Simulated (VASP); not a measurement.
# NdC (P6_3/mmc) in VASP: single point with PBE

Aim: the single point of NdC with PBE.

Program: VASP 6.6.1. These are calculated values, not measurements. Logs are shortened: lines on timing, memory, paths and dates and some standing lists are left out, and cuts for length are marked.

## (1) The cell of the first run

Symmetry: P6_3/mmc, No. 194, hexagonal system. The conventional cell has a = 3.625 Å, b = 3.625 Å, c = 6.049 Å, α = 90.00°, β = 90.00°, γ = 120.00°. Within 3.4 Å of Nd (site symmetry -3m) lie 6 C at 2.58 Å and 2 Nd at 3.02 Å. Within 3.4 Å of C (site symmetry -6m2) lie 6 Nd at 2.58 Å.

## (2) Single point, PBE, collinear spin, antiferromagnetic start

INCAR reads:

```
SYSTEM = NdC
PREC = Accurate
ENCUT = 520
EDIFF = 1E-6
ISMEAR = 0
SIGMA = 0.05
LREAL = .False.
LASPH = .True.
NELM = 150
ALGO = Normal
ISIF = 2
LWAVE = .False.
LCHARG = .True.
ISPIN = 2
MAGMOM = 3 3 -3 -3 0 0 0 0
LORBIT = 11
LMAXMIX = 6
GGA = PE
LELF = .True.
LVHAR = .True.
NBANDS = 50
```

KPOINTS reads:

```
Automatic mesh
0
Gamma
  10 10 3
  0 0 0
```

POSCAR reads:

```
NdC
1.0
    3.6246177088      0.0000000000      0.0000000000
   -1.8123088544      3.1390110148      0.0000000000
    0.0000000000      0.0000000000     12.0987872431
Nd C
4 4
Direct
    1.0000000000      0.0000000000      0.0000000000
    1.0000000000      1.0000000000      0.2500000000
    1.0000000000      0.0000000000      0.5000000000
    1.0000000000      1.0000000000      0.7500000000
    0.3333333333      0.6666666667      0.1250000000
    0.6666666667      0.3333333333      0.3750000000
    0.3333333333      0.6666666667      0.6250000000
    0.6666666667      0.3333333333      0.8750000000
```

Potentials or basis: VASP PAW PBE potentials, release 64 (Nd, C).

On the command line:

```console
$ cat potpaw_PBE.64/Nd/POTCAR potpaw_PBE.64/C/POTCAR > POTCAR
$ mpirun -np 1 vasp_std > vasp.out
```

OUTCAR:

```text
SYSTEM = NdC
   PREC = Accurate
   ENCUT = 520
   EDIFF = 1E-6
   ISMEAR = 0
   LREAL = .False.
   LASPH = .True.
   NELM = 150
   ISIF = 2
   ISPIN = 2
   LORBIT = 11
   GGA = PE

 ion  position               nearest neighbor table
   1  0.000  0.000  0.000-   5 2.58   8 2.58   5 2.58   8 2.58   8 2.58   5 2.58   2 3.02   4 3.02

   2  0.000  0.000  0.250-   5 2.58   6 2.58   5 2.58   6 2.58   6 2.58   5 2.58   1 3.02   3 3.02

   3  0.000  0.000  0.500-   6 2.58   7 2.58   7 2.58   6 2.58   6 2.58   7 2.58   2 3.02   4 3.02
[... 14 lines left out ...]
 A1 = (   3.6246177088,   0.0000000000,   0.0000000000)
 A2 = (  -1.8123088544,   3.1390110148,   0.0000000000)
 A3 = (   0.0000000000,   0.0000000000,  12.0987872431)

Analysis of symmetry for initial positions (statically):
=====================================================================
 Subroutine PRICEL returns following result:

  LATTYP: Found a hexagonal cell.
 ALAT       =     3.6246177088
 C/A-ratio  =     1.6689742499
[... 12 lines left out ...]
 Subroutine GETGRP returns: Found 24 space group operations
 (whereof 12 operations were pure point group operations)
 out of a pool of 24 trial point group operations.

The static configuration has the point symmetry D_3d.
 The point group associated with its full space group is D_6h.

Analysis of symmetry for dynamics (positions and initial velocities):
=====================================================================
 Subroutine PRICEL returns following result:

  LATTYP: Found a hexagonal cell.
 ALAT       =     3.6246177088
 C/A-ratio  =     1.6689742499
[... 12 lines left out ...]
 Subroutine GETGRP returns: Found 24 space group operations
 (whereof 12 operations were pure point group operations)
 out of a pool of 24 trial point group operations.

The dynamic configuration has the point symmetry D_3d.
 The point group associated with its full space group is D_6h.

Analysis of structural, dynamic, and magnetic symmetry:
=====================================================================
 Subroutine PRICEL returns following result:

  LATTYP: Found a hexagonal cell.
 ALAT       =     3.6246177088
 C/A-ratio  =     1.6689742499
[... 12 lines left out ...]
 Subroutine GETGRP returns: Found 12 space group operations
 (whereof  6 operations were pure point group operations)
 out of a pool of 24 trial point group operations.

The overall configuration has the point symmetry C_3v.
 The point group associated with its full space group is D_3h.

 Subroutine INISYM returns: Found 12 space group operations
 (whereof  6 operations are pure point group operations),
 and found     2 'primitive' translations

[... 148 lines left out ...]

 E-fermi :   5.2745     XC(G=0): -11.1883

 val. band max:        5.2738991084   @ k =   0.3000   0.0000   0.3333
 cond. band min:       5.2751632108   @ k =   0.3000   0.2000   0.0000
 fundamental gap:      0.0012641023
 Fermi energy:         5.2744976556

 spin component 1

 k-point     1 :       0.0000    0.0000    0.0000
  band No.  band energies     occupation
      1     -31.4557      1.00000
      2     -31.2779      1.00000
      3     -30.1375      1.00000
      4     -29.9459      1.00000
      5     -14.0288      1.00000
      6     -12.7578      1.00000
[... 1213 lines left out ...]
     47       6.8799      0.00000
     48       6.9725      0.00000

 [... further k-points ...]

 spin component 2

 k-point     1 :       0.0000    0.0000    0.0000
  band No.  band energies     occupation
      1     -31.4557      1.00000
      2     -31.2779      1.00000
      3     -30.1375      1.00000
      4     -29.9459      1.00000
      5     -14.0288      1.00000
      6     -12.7578      1.00000
[... 1213 lines left out ...]
     47       6.8799      0.00000
     48       6.9725      0.00000

 [... further k-points ...]

 [bands above 48 left out]

------------------------ aborting loop because EDIFF is reached ----------------------------------------

  FORCE on cell =-STRESS in cart. coord.  units (eV):
  Direction    XX          YY          ZZ          XY          YZ          ZX
  --------------------------------------------------------------------------------------
  -------------------------------------------------------------------------------------
  Total       -1.0851417     -1.0851417      1.5093050      0.0000000      0.0000000      0.0000000
  in kB      -12.6299073    -12.6299073     17.5667215      0.0000000      0.0000000      0.0000000
  external PRESSURE =      -2.5643644 kB  Pullay stress =       0.0000000 kB

 VOLUME and BASIS-vectors are now :
 -----------------------------------------------------------------------------
  energy-cutoff  :      520.00
  volume of cell :      137.66
      direct lattice vectors                 reciprocal lattice vectors
     3.624617709  0.000000000  0.000000000     0.275891164  0.159285838  0.000000000
    -1.812308854  3.139011015  0.000000000     0.000000000  0.318571676  0.000000000
     0.000000000  0.000000000 12.098787243     0.000000000  0.000000000  0.082652912

 POSITION                                       TOTAL-FORCE (eV/Angst)
 -----------------------------------------------------------------------------------
      0.00000      0.00000      0.00000         0.000000     -0.000000      0.283235
      0.00000      0.00000      3.02470        -0.000000     -0.000000     -0.283235
      0.00000      0.00000      6.04939         0.000000     -0.000000      0.283235
      0.00000      0.00000      9.07409         0.000000     -0.000000     -0.283235
     -0.00000      2.09267      1.51235         0.000000      0.000000     -0.000000
      1.81231      1.04634      4.53705         0.000000     -0.000000     -0.000000
     -0.00000      2.09267      7.56174        -0.000000      0.000000     -0.000000
      1.81231      1.04634     10.58644         0.000000      0.000000     -0.000000
 -----------------------------------------------------------------------------------
    total drift:                                0.000000     -0.000000      0.000000

  FREE ENERGIE OF THE ION-ELECTRON SYSTEM (eV)
  ---------------------------------------------------
  free  energy   TOTEN  =       -59.3380847950 eV

  energy  without entropy=      -59.2804880965  energy(sigma->0) =      -59.30928645

 total charge

# of ion       s       p       d       f       tot
--------------------------------------------------
    1        1.999   5.374   0.633   3.125  11.131
    2        1.999   5.374   0.633   3.125  11.131
    3        1.999   5.374   0.633   3.125  11.131
    4        1.999   5.374   0.633   3.125  11.131
    5        0.915   1.348   0.000   0.000   2.263
    6        0.918   1.345   0.000   0.000   2.263
    7        0.915   1.348   0.000   0.000   2.263
    8        0.918   1.345   0.000   0.000   2.263
--------------------------------------------------
tot         11.662  26.881   2.533  12.500  53.577

 magnetization (x)

# of ion       s       p       d       f       tot
--------------------------------------------------
    1       -0.010  -0.111   0.045   2.778   2.701
    2       -0.010  -0.111   0.045   2.778   2.701
    3        0.010   0.111  -0.045  -2.778  -2.701
    4        0.010   0.111  -0.045  -2.778  -2.701
    5       -0.017  -0.216   0.000   0.000  -0.233
    6        0.000   0.000   0.000   0.000   0.000
    7        0.017   0.216   0.000   0.000   0.233
    8        0.000   0.000   0.000   0.000   0.000
--------------------------------------------------
tot          0.000   0.000   0.000  -0.000  -0.000
```

Wall time 33 min (1 thread of Intel Xeon Platinum 8488C (Sapphire Rapids), shared host); peak memory 0.46 GiB.

What came out:

* Free energy: -59.3381 eV
* Pressure: -0.3 GPa
* Largest force: 0.283 eV/Å
* Band gap on the k mesh: zero (filled and empty bands overlap)
* Net moment: 0.00 μB per cell
* Site moments: Nd +2.70, -2.70 (each value once); C -0.23, +0.00, +0.23 (each value once) μB
* Valence electrons inside the program's atomic spheres: Nd 11.13; C 2.26

Forces on the atoms (eV/Å):
```
Nd   0.000  0.000  0.283
Nd   0.000  0.000 -0.283
Nd   0.000  0.000  0.283
Nd   0.000  0.000 -0.283
C    0.000  0.000  0.000
C    0.000  0.000  0.000
C    0.000  0.000  0.000
C    0.000  0.000  0.000
```

Stress tensor (GPa, compression positive):
```
-1.26  0.00  0.00
 0.00 -1.26  0.00
 0.00  0.00  1.76
```

Caveat: the magnetic or orbital state may not be the lowest; the antiferromagnetic order is the one typed at the start, and another may lie lower; spin-orbit coupling is left out, which moves the levels of the heavy elements; semilocal functionals describe open f shells poorly, which spoils levels, moments and volumes. The state reached can hang on the start; a lower one may exist.
